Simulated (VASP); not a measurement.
# Rh (Fm-3m) in VASP: a series of runs

Runs on Rh. Level: PBE. Tasks: single point.

Everything below comes from runs of VASP 6.6.1. Logs are shortened: lines on timing, memory, paths and dates and some standing lists are left out, and cuts for length are marked.

**1. The cell of the first run**

The structure is cubic, space group Fm-3m (No. 225). Conventional cell: a = 3.787 Å, b = 3.787 Å, c = 3.787 Å, α = 90.00°, β = 90.00°, γ = 90.00°. Rh (site symmetry m-3m) has 12 Rh at 2.68 Å within 3.5 Å.

**2. Single point, PBE**

File INCAR:

```
  ALGO = Normal
  EDIFF = 1E-6
  ENCUT = 500
  GGA = PE
  GGA_COMPAT = F
  ISIF = 2
  ISMEAR = -1
  LASPH = T
  LCHARG = T
  LELF = T
  LREAL = F
  LVHAR = T
  LWAVE = F
  NBANDS = 14
  NELM = 120
  PREC = Accurate
  SIGMA = 0.1
```

File KPOINTS:

```
k-points
0
Gamma
  18 18 18
```

File POSCAR:

```
Rh
1.0
    0.0000000000      1.8933077601      1.8933077601
    1.8933077601      0.0000000000      1.8933077601
    1.8933077601      1.8933077601      0.0000000000
Rh
1
Direct
    0.0000000000      0.0000000000      0.0000000000
```

Potentials or basis: VASP PAW PBE potentials, release 64 (Rh_pv).

Command:

```bash
cat potpaw_PBE.64/Rh_pv/POTCAR > POTCAR
mpirun -np 1 vasp_std > vasp.out
```

OUTCAR:

```text
EDIFF = 1E-6
   ENCUT = 500
   GGA = PE
   ISIF = 2
   ISMEAR = -1
   LASPH = T
   LREAL = F
   NELM = 120
   PREC = Accurate

 ion  position               nearest neighbor table
   1  0.000  0.000  0.000-

  LATTYP: Found a face centered cubic cell.
 ALAT       =     3.7866155202

  Lattice vectors:

 A1 = (   0.0000000000,   1.8933077601,   1.8933077601)
 A2 = (   1.8933077601,   0.0000000000,   1.8933077601)
 A3 = (   1.8933077601,   1.8933077601,   0.0000000000)

Analysis of symmetry for initial positions (statically):
=====================================================================
 Subroutine PRICEL returns:
 Original cell was already a primitive cell.

 Routine SETGRP: Setting up the symmetry group for a
 face centered cubic supercell.

 Subroutine GETGRP returns: Found 48 space group operations
 (whereof 48 operations were pure point group operations)
 out of a pool of 48 trial point group operations.

The static configuration has the point symmetry O_h .

Analysis of symmetry for dynamics (positions and initial velocities):
=====================================================================
 Subroutine PRICEL returns:
 Original cell was already a primitive cell.

 Routine SETGRP: Setting up the symmetry group for a
 face centered cubic supercell.

 Subroutine GETGRP returns: Found 48 space group operations
 (whereof 48 operations were pure point group operations)
 out of a pool of 48 trial point group operations.

The dynamic configuration has the point symmetry O_h .

 Subroutine INISYM returns: Found 48 space group operations
 (whereof 48 operations are pure point group operations),
 and found     1 'primitive' translations

----------------------------------------------------------------------------------------

                                     Primitive cell

  volume of cell :      13.5736

  direct lattice vectors                    reciprocal lattice vectors
     0.000000000  1.893307760  1.893307760    -0.264088074  0.264088074  0.264088074
     1.893307760  0.000000000  1.893307760     0.264088074 -0.264088074  0.264088074
     1.893307760  1.893307760  0.000000000     0.264088074  0.264088074 -0.264088074

  length of vectors
     2.677541512  2.677541512  2.677541512     0.457413962  0.457413962  0.457413962

  position of ions in fractional coordinates (direct lattice)
     0.000000000  0.000000000  0.000000000

  ion indices of the primitive-cell ions
   primitive index   ion index
                 1           1

----------------------------------------------------------------------------------------

 KPOINTS: k-points

Automatic generation of k-mesh.
 Grid dimensions read from file:
 generate k-points for:   18   18   18

 Generating k-lattice:

  Cartesian coordinates                     Fractional coordinates (reciprocal lattice)
    -0.014671560  0.014671560  0.014671560     0.055555556  0.000000000  0.000000000
     0.014671560 -0.014671560  0.014671560     0.000000000  0.055555556  0.000000000
     0.014671560  0.014671560 -0.014671560     0.000000000  0.000000000  0.055555556

  Length of vectors
     0.025411887  0.025411887  0.025411887

  Shift w.r.t. Gamma in fractional coordinates (k-lattice)
     0.000000000  0.000000000  0.000000000

 Subroutine IBZKPT returns following result:
 ===========================================

 Found    195 irreducible k-points:

 Following reciprocal coordinates:
            Coordinates               Weight
  0.000000  0.000000  0.000000      1.000000
  0.055556  0.000000  0.000000      8.000000
  0.111111  0.000000  0.000000      8.000000
  0.166667  0.000000  0.000000      8.000000
  0.222222  0.000000  0.000000      8.000000
  0.277778  0.000000  0.000000      8.000000
[... 16 lines left out ...]
 -0.277778  0.055556  0.000000     24.000000
 -0.222222  0.055556  0.000000     24.000000
 [... further k-points ...]
   k-points           NKPTS =    195   k-points in BZ     NKDIM =    195   number of bands    NBANDS=     14
   number of dos      NEDOS =    301   number of ions     NIONS =      1
   total plane-waves  NPLWV =   8000
   dimension x,y,z NGX =    20 NGY =   20 NGZ =   20
   dimension x,y,z NGXF=    40 NGYF=   40 NGZF=   40
   ions per type =               1
   NGX,Y,Z   is equivalent  to a cutoff of  12.42, 12.42, 12.42 a.u.
   NGXF,Y,Z  is equivalent  to a cutoff of  24.84, 24.84, 24.84 a.u.
 SYSTEM =  unknown system
   PREC   = accura    normal or accurate (medium, high low for compatibility)
   ISTART =      0    job   : 0-new  1-cont  2-samecut
   ICHARG =      2    charge: 1-file 2-atom 10-const
   ISPIN  =      1    spin polarized calculation?
   LNONCOLLINEAR =      F non collinear calculations
   LSORBIT =      F    spin-orbit coupling
   LASPH  =      T    aspherical Exc in radial PAW
   ENCUT  =  500.0 eV  36.75 Ry    6.06 a.u.   4.88  4.88  4.88*2*pi/ulx,y,z
   NELM   =    120;   NELMIN=  2; NELMDL= -5     # of ELM steps
   EDIFF  = 0.1E-05   stopping-criterion for ELM
   LREAL  =      F    real-space projection
   EDIFFG = 0.1E-04   stopping-criterion for IOM
   NSW    =      0    number of steps for IOM
   IBRION =     -1    ionic relax: 0-MD 1-quasi-New 2-CG
   NFREE  =      0    steps in history (QN), initial steepest desc. (CG)
   ISIF   =      2    stress and relaxation
   ISYM   =      2    0-nonsym 1-usesym 2-fastsym
   POTIM  = 0.5000    time-step for ionic-motion
   TEBEG  =    0.0;   TEEND  =   0.0 temperature during run
   PSTRESS=    0.0 pullay stress
   NELECT =      15.0000    total number of electrons
   NUPDOWN=      -1.0000    fix difference up-down
   EMIN   =  10.00;   EMAX   =-10.00  energy-range for DOS
   EFERMI =   0.00;   METHOD = LEGACY
   ISMEAR =    -1;   SIGMA  =   0.10  broadening in eV -4-tet -1-fermi 0-gaus
   EFERMI_NEDOS =   21; number of points for ismear=-14 and -15
   IALGO  =     38    algorithm
   IMIX   =      4    mixing-type and parameters
     AMIX     =   0.40;   BMIX     =  1.00
     AMIX_MAG =   1.60;   BMIX_MAG =  1.00
  volume/ion in A,a.u.               =      13.57        91.60
  Fermi-wavevector in a.u.,A,eV,Ry     =   1.692547  3.198450 38.976813  2.864715
  Thomas-Fermi vector in A             =   2.774114
   LORBIT       =      0    0 simple, 1 ext, 2 COOP (PROOUT), +10 PAW based schemes
   GGA     = PE    functional components
   LHFCALC =     F    Hartree Fock is set to
   AEXX    =    0.0000 exact exchange contribution
   IVDW    =     0    specifies the selected vdW correction
   LEPSILON=     F    determine dielectric tensor
   LRPA    =     F    only Hartree local field effects (RPA)
 non-spin polarized calculation
  energy-cutoff  :      500.00
  volume of cell :       13.57
 maximum number of plane-waves:       354
   NGX =  9   NGY =  9   NGZ =  9

 number of electron      15.0000007 magnetization

 Free energy of the ion-electron system (eV)
  ---------------------------------------------------
  ext. energy  EPLUGINS =         0.00000000
  ---------------------------------------------------
  free energy    TOTEN  =        -7.26589981 eV

  energy without entropy =       -7.22260164  energy(sigma->0) =       -7.24425072

 E-fermi :  12.1321     XC(G=0): -14.1149

 val. band max:       12.1191790822   @ k =   0.3333   0.1111   0.0000
 cond. band min:      12.1427641217   @ k =   0.5000   0.2222   0.1111
 fundamental gap:      0.0235850394
 Fermi energy:        12.1321393513

 k-point     1 :       0.0000    0.0000    0.0000
  band No.  band energies     occupation
      1     -34.2615      2.00000
      2     -34.2615      2.00000
      3     -34.2615      2.00000
      4       4.0872      2.00000
      5       9.0015      2.00000
      6       9.0015      2.00000
      7       9.0015      2.00000
      8      11.1293      1.99991
      9      11.1293      1.99991
     10      28.1279      0.00000
     11      32.6320      0.00000
     12      33.6611      0.00000
     13      33.6611      0.00000
     14      33.6611      0.00000

 k-point     2 :       0.0556    0.0000    0.0000
  band No.  band energies     occupation
      1     -34.2854      2.00000
      2     -34.2647      2.00000
      3     -34.2647      2.00000
      4       4.2135      2.00000
      5       8.9447      2.00000
      6       9.0513      2.00000
      7       9.0513      2.00000
      8      11.1010      1.99993
      9      11.1010      1.99993
     10      28.3137      0.00000
     11      32.6298      0.00000
     12      32.9589      0.00000
     13      33.8472      0.00000
     14      33.8472      0.00000

 k-point     3 :       0.1111    0.0000    0.0000
  band No.  band energies     occupation
      1     -34.3540      2.00000
      2     -34.2740      2.00000
      3     -34.2740      2.00000
      4       4.5756      2.00000
      5       8.8028      2.00000
      6       9.1815      2.00000
      7       9.1815      2.00000
      8      11.0398      1.99996
      9      11.0398      1.99996
     10      28.8119      0.00000
     11      31.4959      0.00000
     12      32.6336      0.00000
     13      34.3878      0.00000
     14      34.3878      0.00000
[... 324 lines left out ...]
 k-point    23 :      -0.2778    0.0556    0.0000
  band No.  band energies     occupation
      1     -34.7590      2.00000
      2     -34.3557      2.00000
      3     -34.3222      2.00000
      4       6.1776      2.00000
      5       9.1450      2.00000
      6       9.3452      2.00000
      7       9.3644      2.00000
      8      11.3114      1.99945
      9      12.0886      1.21436
     10      25.9587      0.00000
     11      29.4432      0.00000
     12      32.6325      0.00000
     13      34.9655      0.00000
     14      37.3740      0.00000

 k-point    24 :      -0.2222    0.0556    0.0000
  band No.  band energies     occupation
      1     -34.6313      2.00000
      2     -34.3368      2.00000
      3     -34.3035      2.00000
      4       5.9296      2.00000
      5       8.6583      2.00000
      6       9.3994      2.00000
      7       9.4524      2.00000
      8      10.9312      1.99999
      9      11.6282      1.98713
     10      27.7002      0.00000
     11      29.8942      0.00000
     12      32.6325      0.00000
     13      35.2050      0.00000
     14      37.0422      0.00000

 [... further k-points ...]
[... 5 lines left out ...]
  --------------------------------------------------------------------------------------
  -------------------------------------------------------------------------------------
  Total        0.8524491      0.8524491      0.8524491     -0.0000000      0.0000000     -0.0000000
  in kB      100.6202466    100.6202466    100.6202466     -0.0000000      0.0000000     -0.0000000
  external PRESSURE =     100.6202466 kB  Pullay stress =       0.0000000 kB

 VOLUME and BASIS-vectors are now :
 -----------------------------------------------------------------------------
  energy-cutoff  :      500.00
  volume of cell :       13.57
      direct lattice vectors                 reciprocal lattice vectors
     0.000000000  1.893307760  1.893307760    -0.264088074  0.264088074  0.264088074
     1.893307760  0.000000000  1.893307760     0.264088074 -0.264088074  0.264088074
     1.893307760  1.893307760  0.000000000     0.264088074  0.264088074 -0.264088074

 POSITION                                       TOTAL-FORCE (eV/Angst)
 -----------------------------------------------------------------------------------
      0.00000      0.00000      0.00000         0.000000      0.000000      0.000000
 -----------------------------------------------------------------------------------
    total drift:                                0.000000      0.000000      0.000000

  FREE ENERGIE OF THE ION-ELECTRON SYSTEM (eV)
  ---------------------------------------------------
  free  energy   TOTEN  =        -7.2658998127 eV

  energy  without entropy=       -7.2226016355  energy(sigma->0) =       -7.24425072
```

Wall time 28 s (1 thread of Intel Xeon 8481C, shared host); peak memory 0.15 GiB.

Results:

```
Free energy            : -7.2659 eV
Pressure               : 10.1 GPa
Band gap on the k mesh : zero (an odd number of electrons rules out a gap without spin polarisation)
```

Levels at points of the mesh, in eV from the Fermi level:
```
           k point  band 3  band 4  band 5  band 6  band 7  band 8  band 9  band 10  band 11  band 12
(0.00, 0.00, 0.00)  -46.39   -8.04   -3.13   -3.13   -3.13   -1.00   -1.00    16.00    20.50    21.53
(0.50, 0.00, 0.00)  -46.50   -6.22   -3.21   -3.21    0.59    0.59    0.73     8.78    15.51    20.50
(0.50, 0.50, 0.00)  -46.67   -6.43   -6.05    0.56    1.02    1.02    3.29    12.45    13.41    13.41
```

Caveat: the cell stands under pressure.

**3. Single point, PBE**

This run uses another cell than the first one, of 14.07 Å³/atom.

File INCAR:

```
PREC = Accurate
ENCUT = 500
EDIFF = 1E-6
ISMEAR = -1
SIGMA = 0.1
LREAL = F
LASPH = T
NELM = 120
ALGO = Normal
ISIF = 2
LWAVE = F
LCHARG = T
GGA = PE
LELF = T
LVHAR = T
NBANDS = 14
GGA_COMPAT = F
```

File KPOINTS:

```
Automatic mesh
0
Gamma
  18 18 18
```

File POSCAR:

```
Rh
1.0
    0.0000000000      1.9159382415      1.9159382415
    1.9159382415      0.0000000000      1.9159382415
    1.9159382415      1.9159382415      0.0000000000
Rh
1
Direct
    0.0000000000      0.0000000000      0.0000000000
```

Potentials or basis: VASP PAW PBE potentials, release 64 (Rh_pv).

Command:

```bash
cat potpaw_PBE.64/Rh_pv/POTCAR > POTCAR
mpirun -np 1 vasp_std > vasp.out
```

Run time: 28 s. Hardware: 1 thread of Intel Xeon 8481C, shared host; peak memory 0.15 GiB.

It converged, with:

```yaml
Free_energy: -7.2811 eV
Pressure: 0.1 GPa
Band_gap_on_the_k_mesh: zero (an odd number of electrons rules out a gap without spin polarisation)
```

Levels at points of the mesh, in eV from the Fermi level:
```
           k point  band 3  band 4  band 5  band 6  band 7  band 8  band 9  band 10  band 11  band 12
(0.00, 0.00, 0.00)  -46.33   -7.78   -2.96   -2.96   -2.96   -0.95   -0.95    16.02    20.61    21.35
(0.50, 0.00, 0.00)  -46.42   -5.92   -3.03   -3.03    0.56    0.56    0.77     8.42    15.52    20.61
(0.50, 0.50, 0.00)  -46.58   -6.09   -5.73    0.53    0.96    0.96    3.25    12.00    13.20    13.20
```

The gap in the log of VASP goes by the Fermi energy; the results here count the filled bands.